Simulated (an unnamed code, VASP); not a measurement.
**Ta in VASP and in the unnamed code**

The input INCAR:

```
SYSTEM = Ta
PREC = Accurate
ENCUT = 520
EDIFF = 1E-8
ISMEAR = -1
SIGMA = 0.08
LREAL = .False.
LASPH = .True.
NELM = 100
ALGO = Normal
ISIF = 2
LWAVE = .False.
LCHARG = .False.
GGA = PS
LEFG = .True.
NBANDS = 12
```

The input KPOINTS:

```
regular mesh
0
Gamma
  17 17 17
  0 0 0
```

Contents of POSCAR:

```
Ta
1.0
   -1.6017416000      1.6512800000      1.6512800000
    1.6512800000     -1.6017416000      1.6512800000
    1.6512800000      1.6512800000     -1.6017416000
Ta
1
Direct
    0.0000000000      0.0000000000      0.0000000000
```

Input for the unnamed code:

```yaml
crystal:
  lattice:
    - [-1.6017416, 1.65128, 1.65128]
    - [1.65128, -1.6017416, 1.65128]
    - [1.65128, 1.65128, -1.6017416]
  atoms:
    - { symbol: Ta, position: [0.0, 0.0, 0.0] }
kpoints:
  mp_grid: { grid: [17, 17, 17] }
scf:
  occupations: { method: fermi_dirac, width: 0.08 }
hamiltonian:
  xc: pbesol
  pseudopotentials: { kind: all_electron, datasets: crystal }
output:
  forces: true
  stress: true
  eigenvalues: true
  efg: { contact_densities: true }
```

Change from the starting cell: equal xy, yz and zx shear strains of +3 %, crystal datasets.

Alike in both runs: task electric field gradients; functional PBEsol; k mesh 17 × 17 × 17; occupations fermi-dirac, width 0.08 eV; no spin polarisation.

|  | VASP | unnamed code |
| --- | --- | --- |
| version | VASP 6.6.1 | unnamed code |
| potentials or method | VASP PAW PBE potentials, release 64 (Ta_pv), cutoff 520 eV | all-electron PAW with datasets made for the crystal, scalar-relativistic |

The unnamed code gave:

```
pressure (GPa)                                                : -3.5
traceless stress, the component that is largest in VASP (GPa) : -2.22
size of Vzz on the site where it differs most (V/Å²)          : 23.9
```

Problem. What did VASP give for the same quantities?

Solution. Pressure (GPa): -3.2; traceless stress, the component that is largest in VASP (GPa): -2.25; size of Vzz on the site where it differs most (V/Å²): 33.6.

VASP's potentials were made for PBE, not for PBEsol. The unnamed code ran all-electron here, and VASP with PAW potentials.

Spin-orbit coupling is off throughout.

How long it took:

- unnamed code: 44 s of wall time on 1 thread of an Arm Neoverse V1, started by `dft run input.yaml --threads 1 --pin off --max-ram 3072MiB --backend cpu --events-out ev --progress --plain --runs-dir out`.

Each time is that of a single run on a shared host, so it is rough. A time includes anything else that the run computed. The unnamed code was a development build. These times show the scale of the cost.
